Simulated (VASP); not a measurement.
**Si: relaxation of shape and atoms at fixed volume with r2SCAN**

The system is Si.

```xyz
2
Lattice="-2.1312 2.1312 1.1414 2.1312 -2.1312 1.1414 2.1312 2.1312 -1.1414" Properties=species:S:1:pos:R:3 pbc="T T T"
Si    2.1312    0.0000    0.5707
Si    0.0000    0.0000    1.1414
```

```json
{
  "Program": "VASP 6.6.1",
  "Task": "relaxation of shape and atoms at fixed volume",
  "Functional": "r2SCAN",
  "Potentials or basis": "VASP PAW PBE potentials, release 64 (Si)",
  "Cutoff": "600 eV",
  "k mesh": "22 × 22 × 22",
  "Occupations": "gaussian, width 0.05 eV",
  "Spin": "no spin polarisation",
  "Dipole correction": "no",
  "Further INCAR settings": "ALGO = Normal; EDIFF = 1e-07; IBRION = 2; EDIFFG = -0.01; NSW = 60; ISIF = 4"
}
```

```
Energy gained by relaxing : 0.0 meV/atom
Ionic steps               : 3
Pressure after relaxing   : 95.0 GPa
Band gap on the k mesh    : zero (bands 4 and 5 overlap by 9.08 eV)
```

Final structure:
```
Si
1.0
    -2.13222    2.13222    1.14027
     2.13222   -2.13222    1.14027
     2.13222    2.13222   -1.14027
Si
2
Direct
  0.25000 0.75000 0.50000
  0.50000 0.50000 0.00000
```

Levels at points of the mesh, in eV from the Fermi level:
```csv
k point,band 2,band 3,band 4,band 5,band 6,band 7
"(0.00, 0.00, 0.00)",-3.87,-3.87,-1.16,-0.55,8.78,11.63
"(0.50, 0.00, 0.00)",-9.10,-2.91,-2.36,-0.55,-0.47,6.57
"(0.50, 0.50, 0.00)",-14.43,-0.22,-0.22,2.94,2.94,12.24
"(0.50, 0.50, 0.50)",-10.47,-10.30,-10.30,8.41,8.41,18.68
```

Wall time 39 min on 1 thread of Oxide Virtual Turin-like Processor (shared host), peak memory 0.24 GiB.

Caveat: the PAW data sets were made with another functional, which shifts forces and pressure a little.
